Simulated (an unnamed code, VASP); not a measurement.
**Two plane-wave programs on Ti**

```xyz
3
Lattice="4.6171 0.0000 0.0000 -2.3086 3.9985 0.0000 0.0000 0.0000 2.8553" Properties=species:S:1:pos:R:3 pbc="T T T"
Ti    0.0000   -0.2279    0.0000
Ti    0.0000    2.7796    1.4276
Ti    2.3086    1.4468    1.4276
```

Change from the starting cell: mode 6 frozen in at -0.226 Å, equal normal strain along x, y and z +0.0083.

Alike in both runs: task single point; functional PBE; k mesh 12 × 12 × 14; occupations gaussian, width 0.15 eV; no spin polarisation.

|  | VASP | unnamed code |
| --- | --- | --- |
| version | VASP 6.6.1 | unnamed code |
| potentials or method | VASP PAW PBE potentials, release 64 (Ti_sv) | scalar-relativistic, plane waves, PAW |
| plane-wave cutoff (eV) | 500 | 520 |
| valence electrons in the cell | 36 | 36 |

```tsv
	VASP	unnamed code	unnamed code less VASP
gap on the k mesh at the Fermi level (eV)	none	none	-
pressure (GPa)	-0.1	0.1	+0.25
traceless stress, the component that is largest in VASP (GPa)	2.30	2.30	+0.001
rms of the force components (eV/Å)	0.640	0.644	+0.0042
```

Atom by atom the forces differ by 0.004 eV/Å (rms over components). A gap of «none» marks a metal or a gap that the smearing closes.

Cost of the runs:

|  | VASP | unnamed code |
| --- | --- | --- |
| wall time | not given | 73 s |
| run on | 1 core | 2 threads |
| processor | virtual AMD Turin | Arm Neoverse N1 |
| launch command | `mpirun -np 1 vasp_std > vasp.out` | `dft run input.yaml --threads 2 --pin off --max-ram 4096MiB --backend cpu --events-out ev --progress --plain --runs-dir out` |

Each time is that of a single run on a shared host, so it is rough. A time includes anything else that the run computed. The unnamed code was a development build. These times show the scale of the cost.
